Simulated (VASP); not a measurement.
Crystal: CuAg4Au7.

```xyz
12
Lattice="-4.2196 -4.2350 0.0020 -0.0048 4.2378 4.2556 -3.8941 3.9115 -3.9244" Properties=species:S:1:pos:R:3 pbc="T T T"
Cu   -4.0008    4.0213    0.2238
Ag   -6.1090   -0.2150   -1.9033
Ag   -3.9993    1.9023   -1.9043
Ag   -3.8910    6.0062   -1.7720
Ag   -4.1122    2.0363    2.2187
Au   -5.9586    5.9937    0.3207
Au   -0.0222    0.0150   -0.0154
Au   -4.0821   -0.1217    0.1309
Au   -2.0447    2.0490    0.1262
Au   -5.9357    3.9194   -1.7277
Au   -6.1115    1.9035    0.2242
Au   -2.0679    4.1230    2.1745
```

```yaml
Program: VASP 6.6.1
Task: relaxation of cell and atoms
Functional: PBE
Potentials_or_basis: VASP PAW PBE potentials, release 64 (Cu, Ag, Au)
Cutoff: 600 eV
k_mesh: 4 × 4 × 3
Occupations: gaussian, width 0.1 eV
Spin: no spin polarisation
```

At the start: pressure 0.1 GPa; volume 17.56 Å³/atom.

Question: How do energy, volume and symmetry change on relaxing?

Answer: Over 6 steps the energy falls by 3.4 meV/atom and the volume is 17.51 Å³/atom (-0.3 %); space group P-1 (No. 2, to 0.1 Å) before and after.

The path:
```tsv
step	energy change (eV)	largest force (eV/Å)	pressure (GPa)	volume (Å³)
1	0.0000	0.0240	0.12	210.70
2	-0.0250	0.0373	-0.26	211.09
3	-0.0358	0.0842	-0.68	211.53
4	-0.0365	0.0612	0.78	208.87
5	-0.0396	0.0726	0.06	210.13
6	-0.0408	0.0299	0.03	210.16
```

Final structure:
```
CELL_PARAMETERS angstrom
-4.16344 -4.19485 0.00634
-0.00470 4.19321 4.19923
-3.97093 4.00668 -4.00854
ATOMIC_POSITIONS crystal
Cu 0.33277 0.66665 0.66612
Ag 0.83281 0.16664 0.66615
Ag 0.33282 0.16666 0.66615
Ag 0.00199 0.50120 0.99552
Ag 0.66368 0.83210 0.33679
Au 0.49473 0.99228 0.99307
Au 0.00091 0.00043 0.00449
Au 0.66473 0.33286 0.32780
Au 0.17090 0.34101 0.33921
Au 0.49435 0.50501 0.98866
Au 0.83284 0.66664 0.66615
Au 0.17131 0.82832 0.34361
```

The PBE cell relaxation behind this (12 atoms in its input) took 1.7 h (wall time) on one MPI rank of virtual AMD Turin. Command: `mpirun -np 1 vasp_std > vasp.out`. The host was shared with other jobs.
